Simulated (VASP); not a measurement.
# H12C5S2 in VASP: single point with r2SCAN+D3(BJ)

Aim: the single point of H12C5S2 with r2SCAN+D3(BJ).

Everything below comes from runs of VASP 6.6.1. Logs are shortened: lines on timing, memory, paths and dates and some standing lists are left out, and cuts for length are marked.

### Step 1. The cell of the first run

The cell holds a disordered packing, 38 atoms: a = 7.688 Å, b = 7.688 Å, c = 7.688 Å, α = 90.00°, β = 90.00°, γ = 90.00°.

### Step 2. Single point, r2SCAN+D3(BJ)

Contents of POSCAR:

```
H12C5S2
1.0
    7.6879890000      0.0000000000      0.0000000000
    0.0000000000      7.6879890000      0.0000000000
    0.0000000000      0.0000000000      7.6879890000
S C H
4 10 24
Direct
    0.6807632009      0.6950322119      0.5339107535
    0.5569466866      0.3168969154      0.6278104716
    0.9829098351      0.2393213622      1.1182898415
    0.8736614998      0.0073361187      0.8062186353
    0.6121756938      0.5076750240      0.5983879529
    0.9107713344      0.1094564521      0.9734145041
    0.1129944385      0.7626831932      0.0916494548
   -0.0286290732      0.7216061313      0.2140481731
    0.5939004335      0.5937963751      0.0170005446
    0.5417151351      0.4438872116      0.1423128987
    0.0801509992      0.4843009011      0.6893089988
    0.1040714288      0.3788116762      0.5049044685
    0.3261711223      0.9629826473      0.6877871443
    0.3076877451      0.9453967741      0.4966838532
    0.2520945334      0.7223475476      0.1348597143
    0.0862384168      0.7158569035     -0.0468523043
    0.1431973953      0.9133597876      0.1104840290
   -0.1536942886      0.8060885623      0.1980101688
   -0.0543445106      0.5810101966      0.2412074211
    0.0060093738      0.7492336422      0.3595738756
    0.4887363913      0.6316476259     -0.1002082599
    0.6519390181      0.7059583462      0.0603018553
    0.7191347438      0.5042410961     -0.0495188013
    0.6688355043      0.4341577492      0.2340664119
    0.4242852064      0.4610048219      0.1951095403
    0.5191474650      0.3132548707      0.0705386025
    0.1221385723      0.6372407661      0.6886976555
   -0.0446280555      0.4555807767      0.7401415377
    0.1563347710      0.4339106104      0.8062836718
    0.1468134255      0.2506767374      0.4652452026
   -0.0193938883      0.4099511589      0.4263143457
    0.1913634372      0.4673914076      0.4587935805
    0.2492069122      1.0504957798      0.7728288893
    0.2782131972      0.8348737232      0.7338720178
    0.4599512304      0.9585861790      0.7438356116
    0.3438350393      0.8212030480      0.4533955499
    0.1525236313      0.9690180358      0.4908435743
    0.3767305078      1.0319863881      0.4171962265
```

Contents of INCAR.step1:

```
ALGO = Normal ; EDIFF = 1E-5
ENCUT = 580 ; GGA = PE
GGA_COMPAT = F ; ISMEAR = -1
LASPH = T ; LCHARG = F
LREAL = Auto ; LWAVE = T
NBANDS = 69 ; NELM = 120
PREC = Accurate ; SIGMA = 0.02
```

Contents of INCAR.step2:

```
ALGO = Normal ; EDIFF = 1E-6
ENCUT = 580 ; GGA_COMPAT = F
ISIF = 2 ; ISMEAR = -1
ISTART = 1 ; IVDW = 12
LASPH = T ; LCHARG = T
LELF = T ; LMIXTAU = T
LREAL = Auto ; LVHAR = T
LWAVE = F ; METAGGA = R2SCAN
NBANDS = 69 ; NELM = 120
PREC = Accurate ; SIGMA = 0.02
VDW_A1 = 0.49484001 ; VDW_A2 = 5.73083694
VDW_S6 = 1.0 ; VDW_S8 = 0.78981345
```

Contents of KPOINTS:

```
k-points
0
Gamma
  1 1 1
```

Potentials or basis: VASP PAW PBE potentials, release 64 (S, C, H).

Started as:

```
$ cat potpaw_PBE.64/S/POTCAR potpaw_PBE.64/C/POTCAR potpaw_PBE.64/H/POTCAR > POTCAR
$ cp INCAR.step1 INCAR
$ mpirun -np 1 vasp_gam > vasp.out
$ cp INCAR.step2 INCAR
$ mpirun -np 1 vasp_gam > vasp.out
```

OUTCAR:

```text
EDIFF = 1E-6
   ENCUT = 580
   ISIF = 2
   ISMEAR = -1
   ISTART = 1
   IVDW = 12
   LASPH = T
   LREAL = Auto
   METAGGA = R2SCAN
   NELM = 120
   PREC = Accurate
 IVDW          = 12

 ion  position               nearest neighbor table
   1  0.681  0.695  0.534-   5 1.61
   2  0.557  0.317  0.628-   5 1.54
   3  0.983  0.239  0.118-   6 1.60
   4  0.874  0.007  0.806-   6 1.53
   5  0.612  0.508  0.598-   2 1.54   1 1.61
   6  0.911  0.109  0.973-   4 1.53   3 1.60
   7  0.113  0.763  0.092-  16 1.14  15 1.16  17 1.19   8 1.47
   8  0.971  0.722  0.214-  19 1.12  18 1.17  20 1.17   7 1.47
   9  0.594  0.594  0.017-  22 1.03  21 1.25  23 1.29  10 1.55
  10  0.542  0.444  0.142-  25 1.00  26 1.16  24 1.21   9 1.55
  11  0.080  0.484  0.689-  28 1.06  29 1.14  27 1.22  12 1.64
  12  0.104  0.379  0.505-  32 1.02  30 1.08  31 1.15  11 1.64
  13  0.326  0.963  0.688-  33 1.11  34 1.11  35 1.12  14 1.48
  14  0.308  0.945  0.497-  38 1.05  36 1.05  37 1.21  13 1.48
  15  0.252  0.722  0.135-   7 1.16
  16  0.086  0.716  0.953-   7 1.14
  17  0.143  0.913  0.110-   7 1.19
  18  0.846  0.806  0.198-   8 1.17
  19  0.946  0.581  0.241-   8 1.12
  20  0.006  0.749  0.360-   8 1.17
[... 16 lines left out ...]
  37  0.153  0.969  0.491-  14 1.21
  38  0.377  0.032  0.417-  14 1.05

  LATTYP: Found a simple cubic cell.
 ALAT       =     7.6879890000

  Lattice vectors:

 A1 = (   7.6879890000,   0.0000000000,   0.0000000000)
 A2 = (   0.0000000000,   7.6879890000,   0.0000000000)
 A3 = (   0.0000000000,   0.0000000000,   7.6879890000)

Analysis of symmetry for initial positions (statically):
=====================================================================
 Subroutine PRICEL returns:
 Original cell was already a primitive cell.

 Routine SETGRP: Setting up the symmetry group for a
 simple cubic supercell.

 Subroutine GETGRP returns: Found  1 space group operations
 (whereof  1 operations were pure point group operations)
 out of a pool of 48 trial point group operations.

The static configuration has the point symmetry C_1 .

Analysis of symmetry for dynamics (positions and initial velocities):
=====================================================================
 Subroutine PRICEL returns:
 Original cell was already a primitive cell.

[... 155 lines left out ...]
   EDIFF  = 0.1E-05   stopping-criterion for ELM
   LREAL  =      T    real-space projection
   EDIFFG = 0.1E-04   stopping-criterion for IOM
   NSW    =      0    number of steps for IOM
   IBRION =     -1    ionic relax: 0-MD 1-quasi-New 2-CG
   NFREE  =      0    steps in history (QN), initial steepest desc. (CG)
   ISIF   =      2    stress and relaxation
   ISYM   =      2    0-nonsym 1-usesym 2-fastsym
   POTIM  = 0.5000    time-step for ionic-motion
   TEBEG  =    0.0;   TEEND  =   0.0 temperature during run
   PSTRESS=    0.0 pullay stress
   NELECT =      88.0000    total number of electrons
   NUPDOWN=      -1.0000    fix difference up-down
   EMIN   =  10.00;   EMAX   =-10.00  energy-range for DOS
   EFERMI =   0.00;   METHOD = LEGACY
   ISMEAR =    -1;   SIGMA  =   0.02  broadening in eV -4-tet -1-fermi 0-gaus
   EFERMI_NEDOS =   21; number of points for ismear=-14 and -15
   IALGO  =     38    algorithm
   IMIX   =      4    mixing-type and parameters
     AMIX     =   0.40;   BMIX     =  1.00
     AMIX_MAG =   1.60;   BMIX_MAG =  1.00
  volume/ion in A,a.u.               =      11.96        80.70
  Fermi-wavevector in a.u.,A,eV,Ry     =   0.947159  1.789871 12.205929  0.897110
  Thomas-Fermi vector in A             =   2.075226
   LORBIT       =      0    0 simple, 1 ext, 2 COOP (PROOUT), +10 PAW based schemes
   METAGGA = R2SCAN    functional components
   LHFCALC =     F    Hartree Fock is set to
   AEXX    =    0.0000 exact exchange contribution
   IVDW    =    12    specifies the selected vdW correction
   LEPSILON=     F    determine dielectric tensor
   LRPA    =     F    only Hartree local field effects (RPA)
 non-spin polarized calculation
  energy-cutoff  :      580.00
  volume of cell :      454.40
 maximum number of plane-waves:      7182
   NGX = 31   NGY = 31   NGZ = 31

 number of electron      88.0000000 magnetization

 Free energy of the ion-electron system (eV)
  ---------------------------------------------------
  ext. energy  EPLUGINS =         0.00000000
  ---------------------------------------------------
  free energy    TOTEN  =      -214.24400890 eV

  energy without entropy =     -214.24400890  energy(sigma->0) =     -214.24400890

 E-fermi :  -2.0863     XC(G=0):  -7.3871

 val. band max:       -2.6219692744   @ k =   0.0000   0.0000   0.0000
 cond. band min:       1.0295054846   @ k =   0.0000   0.0000   0.0000
 fundamental gap:      3.6514747590
 Fermi energy:        -2.0863463964

 k-point     1 :       0.0000    0.0000    0.0000
  band No.  band energies     occupation
      1     -18.3483      2.00000
      2     -18.0976      2.00000
      3     -15.9664      2.00000
      4     -15.8484      2.00000
      5     -15.6779      2.00000
      6     -15.5146      2.00000
[... 48 lines left out ...]
     55       5.3407      0.00000
     56       5.4203      0.00000
 [bands above 56 left out]

------------------------ aborting loop because EDIFF is reached ----------------------------------------

 Edisp (eV)   -1.10271

 E8    (eV) :    -0.2124

  FORCE on cell =-STRESS in cart. coord.  units (eV):
  Direction    XX          YY          ZZ          XY          YZ          ZX
  --------------------------------------------------------------------------------------
  -------------------------------------------------------------------------------------
  Total      -7.48232   -13.24848    -5.69627     2.25416    -4.59487    -7.47052
  in kB     -26.38204   -46.71307   -20.08459     7.94799   -16.20116   -26.34046
  external pressure =      -31.06 kB  Pullay stress =        0.00 kB

 VOLUME and BASIS-vectors are now :
 -----------------------------------------------------------------------------
  energy-cutoff  :      580.00
  volume of cell :      454.40
      direct lattice vectors                 reciprocal lattice vectors
     7.687989000  0.000000000  0.000000000     0.130073027  0.000000000  0.000000000
     0.000000000  7.687989000  0.000000000     0.000000000  0.130073027  0.000000000
     0.000000000  0.000000000  7.687989000     0.000000000  0.000000000  0.130073027

 POSITION                                       TOTAL-FORCE (eV/Angst)
 -----------------------------------------------------------------------------------
      5.23370      5.34340      4.10470        -0.934834     -2.369815      1.035953
      4.28180      2.43630      4.82660        -0.076020      0.279050      0.288601
      7.55660      1.83990      0.90941        -0.979768     -1.458908     -1.038837
      6.71670      0.05640      6.19820        -0.612706     -0.498611     -0.163819
      4.70640      3.90300      4.60040         0.974082      2.015155     -1.425765
      7.00200      0.84150      7.48360         1.384173      2.081216      0.981012
[... 30 lines left out ...]
      1.17260      7.44980      3.77360         2.577376     -0.589306     -1.084911
      2.89630      0.24591      3.20740         0.504564      1.511061     -0.833376
 -----------------------------------------------------------------------------------
    total drift:                               -0.003336     -0.005332     -0.005967

  FREE ENERGIE OF THE ION-ELECTRON SYSTEM (eV)
  ---------------------------------------------------
  free  energy   TOTEN  =      -215.3467165969 eV

  energy  without entropy=     -215.3467165969  energy(sigma->0) =     -215.34671660
```

OUTCAR.step1:

```text
EDIFF = 1E-5
   ENCUT = 580
   GGA = PE
   ISMEAR = -1
   LASPH = T
[... 366 lines left out ...]
      4.70640      3.90300      4.60040         0.953639      2.056478     -1.321420
      7.00200      0.84150      7.48360         1.279205      2.009728      1.103752
[... 30 lines left out ...]
      1.17260      7.44980      3.77360         2.390344     -0.547683     -1.051226
      2.89630      0.24591      3.20740         0.609877      1.602541     -0.946088
 -----------------------------------------------------------------------------------
    total drift:                               -0.003143     -0.002408     -0.003323

  FREE ENERGIE OF THE ION-ELECTRON SYSTEM (eV)
  ---------------------------------------------------
  free  energy   TOTEN  =      -190.0520395572 eV

  energy  without entropy=     -190.0520395571  energy(sigma->0) =     -190.05203956
```

Run time: 5.6 min. Hardware: 1 thread of Intel Xeon 8481C, shared host; peak memory 0.54 GiB.

What came out:

```
Free energy                : -215.3467 eV
Pressure                   : -3.1 GPa
Largest force              : 6.916 eV/Å
Band gap on the k mesh     : 3.65 eV
Dispersion energy per atom : -0.029 eV
```

Forces on the atoms (eV/Å):
```
S   -0.935 -2.370  1.036
S   -0.076  0.279  0.289
S   -0.980 -1.459 -1.039
S   -0.613 -0.499 -0.164
C    0.974  2.015 -1.426
C    1.384  2.081  0.981
C    2.845  1.919 -0.148
C   -1.414  0.185  3.664
C   -0.046 -5.003 -4.775
C    4.663 -0.718 -1.557
C    2.135 -0.564  0.813
C   -2.932  2.301  0.953
C    1.095 -1.806  2.876
C   -4.082  1.443  0.847
H   -1.847 -0.482 -0.493
H    0.454  0.915  1.451
H   -0.847 -2.043 -1.196
H    1.567 -1.462 -0.155
H   -0.440  0.658 -1.147
H    0.045  0.285 -1.847
H    2.046 -0.974  2.405
H    0.657  1.857  1.319
H   -2.421  2.634  0.546
H   -2.784 -0.188 -1.080
H   -3.204  0.894  2.644
H    0.869  1.481  0.508
H   -1.237 -2.991 -0.636
H   -1.408  0.664  0.108
H    0.107  0.139 -1.364
H    0.017 -0.445  1.335
H    1.173 -0.541  1.018
H    2.207  1.418 -2.042
H    0.251  0.341 -1.178
H    0.078  0.305  0.253
H   -0.354  0.331 -0.550
H   -0.033 -1.524 -0.331
H    2.577 -0.589 -1.085
H    0.505  1.511 -0.833
```

Caveat: the k points lie up to 0.82 Å⁻¹ apart; the atoms stand as in a frame of molecular dynamics; the PAW data sets were made with another functional, which shifts forces and pressure a little.
